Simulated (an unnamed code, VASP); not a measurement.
**One calculation of ScAl4, two programs**

Contents of INCAR:

```
SYSTEM = ScAl4
ALGO = Fast
EDIFF = 1E-6
EDIFFG = -0.04
ENCUT = 600
GGA = PE
IBRION = 2
ISIF = 3
ISMEAR = 0
LASPH = .True.
LCHARG = .False.
LREAL = Auto
LWAVE = .False.
NELM = 60
NSW = 90
PREC = Accurate
SIGMA = 0.1
```

File KPOINTS:

```
k-points
0
Gamma
  3 3 6
  0 0 0
```

File POSCAR:

```
ScAl4
1.0
   10.6592793874      0.0000000000      0.0000000000
   -5.3296396937      9.2312067356      0.0000000000
    0.0000000000      0.0000000000      3.1358453656
Sc Al
3 12
Direct
    0.5000000000      0.0000000000      0.0000000000
    0.0000000000      0.5000000000      0.0000000000
    0.5000000000      0.5000000000      0.0000000000
    0.8604240387      0.1395759613      0.0000000000
    0.8604240387      0.7208480774      0.0000000000
    0.2791519226      0.1395759613      0.0000000000
    0.1395759613      0.8604240387      0.0000000000
    0.1395759613      0.2791519226      0.0000000000
    0.7208480774      0.8604240387      0.0000000000
    0.7481574124      0.2518425876      0.5000000000
    0.7481574124      0.4963148248      0.5000000000
    0.5036851752      0.2518425876      0.5000000000
    0.2518425876      0.7481574124      0.5000000000
    0.2518425876      0.5036851752      0.5000000000
    0.4963148248      0.7481574124      0.5000000000
```

Input for the unnamed code:

```yaml
crystal:
  lattice:
    - [10.6592793874, 0.0, 0.0]
    - [-5.3296396937, 9.2312067356, 0.0]
    - [0.0, 0.0, 3.1358453656]
  atoms:
    - { symbol: Sc, position: [0.5, 0.0, 0.0] }
    - { symbol: Sc, position: [0.0, 0.5, 0.0] }
    - { symbol: Sc, position: [0.5, 0.5, 0.0] }
    - { symbol: Al, position: [0.8604240387, 0.1395759613, 0.0] }
    - { symbol: Al, position: [0.8604240387, 0.7208480774, 0.0] }
    - { symbol: Al, position: [0.2791519226, 0.1395759613, 0.0] }
    - { symbol: Al, position: [0.1395759613, 0.8604240387, 0.0] }
    - { symbol: Al, position: [0.1395759613, 0.2791519226, 0.0] }
    - { symbol: Al, position: [0.7208480774, 0.8604240387, 0.0] }
    - { symbol: Al, position: [0.7481574124, 0.2518425876, 0.5] }
    - { symbol: Al, position: [0.7481574124, 0.4963148248, 0.5] }
    - { symbol: Al, position: [0.5036851752, 0.2518425876, 0.5] }
    - { symbol: Al, position: [0.2518425876, 0.7481574124, 0.5] }
    - { symbol: Al, position: [0.2518425876, 0.5036851752, 0.5] }
    - { symbol: Al, position: [0.4963148248, 0.7481574124, 0.5] }
basis:
  ecutwfc: 420
kpoints:
  mp_grid: { grid: [3, 3, 6] }
hamiltonian:
  xc: pbe
scf:
  occupations: { method: gaussian, width: 0.1 }
  lower_state_search: "off"
output:
  forces: true
  stress: true
  eigenvalues: true
relax:
  adjacent_minimum: "off"
  f_tol: 0.04
  max_steps: 70
  cell: { stress_tol: 0.4 }
```

Alike in both runs: task relaxation of cell and atoms; functional PBE; k mesh 3 × 3 × 6; occupations gaussian, width 0.1 eV; no spin polarisation.

|  | VASP | unnamed code |
| --- | --- | --- |
| version | VASP 6.6.1 | unnamed code |
| potentials or method | VASP PAW PBE potentials, release 64 (Sc_sv, Al) | scalar-relativistic, plane waves, PAW |
| plane-wave cutoff (eV) | 600 | 420 |
| valence electrons in the cell | 69 | 69 |

|  | VASP | unnamed code | unnamed code less VASP |
| --- | --- | --- | --- |
| gap on the k mesh at the Fermi level, each at its own relaxed structure (eV) | none | none | - |
| relaxed volume (Å³/atom) | 20.77 | 20.73 | -0.039 |
| relaxed length of the cell vector where the two differ most in proportion (Å) | 3.140 | 3.127 | -0.0129 |

A gap of «none» marks a metal or a gap that the smearing closes.

Run times:

|  | unnamed code | VASP |
| --- | --- | --- |
| wall time | 36 s | not given |
| run on | 1 thread | 1 core |
| processor | Arm Neoverse V2 | Intel Xeon 8259CL |
| launch command | `dft run input.yaml --threads 1 --pin off --max-ram 2560MiB --backend cpu --events-out ev --progress --plain --runs-dir out` | `mpirun -np 1 vasp_std > vasp.out` |

Each time is that of a single run on a host shared with other jobs, which can slow it. The unnamed code's time covers its whole relaxation, of 3 steps. The unnamed code was a development build.
